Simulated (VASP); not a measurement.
# CrCuO2 (R-3m) in VASP: further runs, part 2 of 2

VASP 6.6.1. The steps go on from the part before.

### 5 Single point, PBE (10.26 Å³/atom)

This run uses another cell than the first one, of 10.26 Å³/atom.

The input, INCAR:

```
SYSTEM = CrCuO2
PREC = Accurate ; ENCUT = 600
EDIFF = 1E-6 ; ISMEAR = 0
SIGMA = 0.05 ; LREAL = .False.
LASPH = .True. ; NELM = 120
ALGO = Normal ; ISIF = 2
LWAVE = .False. ; LCHARG = .False.
GGA = PE ; NBANDS = 26
GGA_COMPAT = .False.
```

The input, KPOINTS:

```
regular mesh
0
Gamma
  14 14 14
  0 0 0
```

The input, POSCAR:

```
CrCuO2
1.0
    1.3875270669      0.8010891256      6.1553741156
   -1.3875270669      0.8010891256      6.1553741156
    0.0000000000     -1.6021782511      6.1553741156
Cr Cu O
1 1 2
Direct
    0.5000000000      0.5000000000      0.5000000000
    0.0000000000      0.0000000000      0.0000000000
    0.1035461417      0.1035461417      0.1035461417
    0.8964538583      0.8964538583      0.8964538583
```

Potentials or basis: VASP PAW PBE potentials, release 64 (Cr_pv, Cu, O).

Launch:

```sh
$ cat potpaw_PBE.64/Cr_pv/POTCAR potpaw_PBE.64/Cu/POTCAR potpaw_PBE.64/O/POTCAR > POTCAR
$ mpirun -np 1 vasp_std > vasp.out
```

OUTCAR:

```text
SYSTEM = CrCuO2
   PREC = Accurate
   ENCUT = 600
   EDIFF = 1E-6
   ISMEAR = 0
   LREAL = .False.
   LASPH = .True.
   NELM = 120
   ISIF = 2
   GGA = PE

 ion  position               nearest neighbor table
   1  0.500  0.500  0.500-   3 1.98   4 1.98   3 1.98   3 1.98   4 1.98   4 1.98
   2  0.000  0.000  0.000-   3 1.91   4 1.91
   3  0.104  0.104  0.104-   2 1.91   1 1.98   1 1.98   1 1.98
   4  0.896  0.896  0.896-   2 1.91   1 1.98   1 1.98   1 1.98

  LATTYP: Found a trigonal (rhomboedric) cell.
 ALAT       =     6.3604721249
 COS(alpha) =     0.9048225169

  Lattice vectors:

 A1 = (   1.3875270669,   0.8010891256,   6.1553741156)
 A2 = (  -1.3875270669,   0.8010891256,   6.1553741156)
 A3 = (   0.0000000000,  -1.6021782511,   6.1553741156)

Analysis of symmetry for initial positions (statically):
=====================================================================
 Subroutine PRICEL returns:
 Original cell was already a primitive cell.

 Routine SETGRP: Setting up the symmetry group for a
 trigonal (rhombohedral) supercell.

[... 168 lines left out ...]

  energy without entropy =      -27.95280874  energy(sigma->0) =      -27.95504597

 E-fermi :   6.8972     XC(G=0): -12.0661

 val. band max:        6.8954616368   @ k =   0.2857   0.2143  -0.0000
 cond. band min:       6.8982916640   @ k =   0.2857   0.2857   0.0714
 fundamental gap:      0.0028300272
 Fermi energy:         6.8972461918

 k-point     1 :       0.0000    0.0000    0.0000
  band No.  band energies     occupation
      1     -36.9918      2.00000
      2     -36.9838      2.00000
      3     -36.9838      2.00000
      4     -13.7678      2.00000
      5     -12.6067      2.00000
      6      -1.8420      2.00000
[... 685 lines left out ...]
     25      16.7656      0.00000
     26      19.4290      0.00000

 [... further k-points ...]

------------------------ aborting loop because EDIFF is reached ----------------------------------------

  FORCE on cell =-STRESS in cart. coord.  units (eV):
  Direction    XX          YY          ZZ          XY          YZ          ZX
  --------------------------------------------------------------------------------------
  -------------------------------------------------------------------------------------
  Total       -1.4180790     -1.4180790     -1.3568831     -0.0000000     -0.0000000      0.0000000
  in kB      -55.3455885    -55.3455885    -52.9572002     -0.0000000     -0.0000000      0.0000000
  external PRESSURE =     -54.5494591 kB  Pullay stress =       0.0000000 kB

 VOLUME and BASIS-vectors are now :
 -----------------------------------------------------------------------------
  energy-cutoff  :      600.00
  volume of cell :       41.05
      direct lattice vectors                 reciprocal lattice vectors
     1.387527067  0.801089126  6.155374116     0.360353331  0.208050092  0.054153221
    -1.387527067  0.801089126  6.155374116    -0.360353331  0.208050092  0.054153221
     0.000000000 -1.602178251  6.155374116     0.000000000 -0.416100185  0.054153221

 POSITION                                       TOTAL-FORCE (eV/Angst)
 -----------------------------------------------------------------------------------
      0.00000      0.00000      9.23306         0.000000      0.000000     -0.000000
      0.00000      0.00000      0.00000        -0.000000      0.000000     -0.000000
      0.00000      0.00000      1.91210        -0.000000     -0.000000     -0.000852
      0.00000      0.00000     16.55403        -0.000000      0.000000      0.000852
 -----------------------------------------------------------------------------------
    total drift:                                0.000000      0.000000      0.000000

  FREE ENERGIE OF THE ION-ELECTRON SYSTEM (eV)
  ---------------------------------------------------
  free  energy   TOTEN  =       -27.9572831936 eV

  energy  without entropy=      -27.9528087432  energy(sigma->0) =      -27.95504597
```

stdout:

```text
POSCAR found type information on POSCAR CrCuO
 POSCAR found :  3 types and       4 ions
 scaLAPACK will be used
 LDA part: xc-table for (Slater+PW92), standard interpolation
 POSCAR, INCAR and KPOINTS ok, starting setup
 FFT: planning ... GRIDC
 FFT: planning ... GRID_SOFT
 FFT: planning ... GRID
 WAVECAR not read
 entering main loop
```

Wall time 38 min (1 thread of Oxide Virtual Turin-like, shared host); peak memory 0.64 GiB.

What came out:

```yaml
Free_energy: -27.9573 eV
Pressure: -5.5 GPa
Band_gap_on_the_k_mesh: zero (an odd number of electrons rules out a gap without spin polarisation)
```

Stress tensor (GPa, compression positive):
```
-5.53  0.00  0.00
 0.00 -5.53  0.00
 0.00  0.00 -5.30
```

Levels at points of the mesh, in eV from the Fermi level:
| k point | band 15 | band 16 | band 17 | band 18 | band 19 | band 20 |
| --- | --- | --- | --- | --- | --- | --- |
| (0.00, 0.00, 0.00) | -2.13 | -2.13 | -1.27 | -0.58 | -0.58 | 1.88 |
| (0.50, 0.00, 0.00) | -1.75 | -1.50 | -0.93 | 0.53 | 0.86 | 2.11 |
| (0.50, 0.50, 0.00) | -1.79 | -1.75 | -0.65 | 0.53 | 0.96 | 2.24 |
| (0.50, 0.50, 0.50) | -1.53 | -1.53 | -0.60 | -0.60 | -0.22 | 2.21 |

Caveat: the cell stands under tension; an odd number of electrons without spin polarisation forces a metal; a magnetic or distorted state may lie lower; the run has no spin polarisation; semilocal functionals often make such compounds metallic where correlation or magnetic order opens a gap, which also shifts bond lengths.

### 6 Summary

| cell | gap on the mesh (eV) | pressure (GPa) |
| --- | --- | --- |
| a = 6.299 Å, angles 24.5°, 4 atoms, atomic positions A | none | 8.2 |
| a = 6.315 Å, angles 24.7°, 4 atoms, atomic positions B | none | 4.2 |
| a = 6.347 Å, angles 25.0°, 4 atoms, atomic positions C | none | -2.7 |
| a = 6.360 Å, angles 25.2°, 4 atoms, atomic positions D | none | -5.5 |

Alike in all rows: task single point; level PBE; potentials or basis VASP PAW PBE potentials, release 64 (Cr_pv, Cu, O); no spin polarisation; k mesh 14 × 14 × 14; cutoff (eV) 600; smearing gaussian 0.05 eV.

Caveats: an odd number of electrons without spin polarisation forces a metal; a magnetic or distorted state may lie lower; the run has no spin polarisation; semilocal functionals often make such compounds metallic where correlation or magnetic order opens a gap, which also shifts bond lengths; the cell stands under pressure (at least some runs); the cell stands under tension (at least some runs).

Total energies depend on the potentials used, so only differences within one code and one set of settings carry meaning.
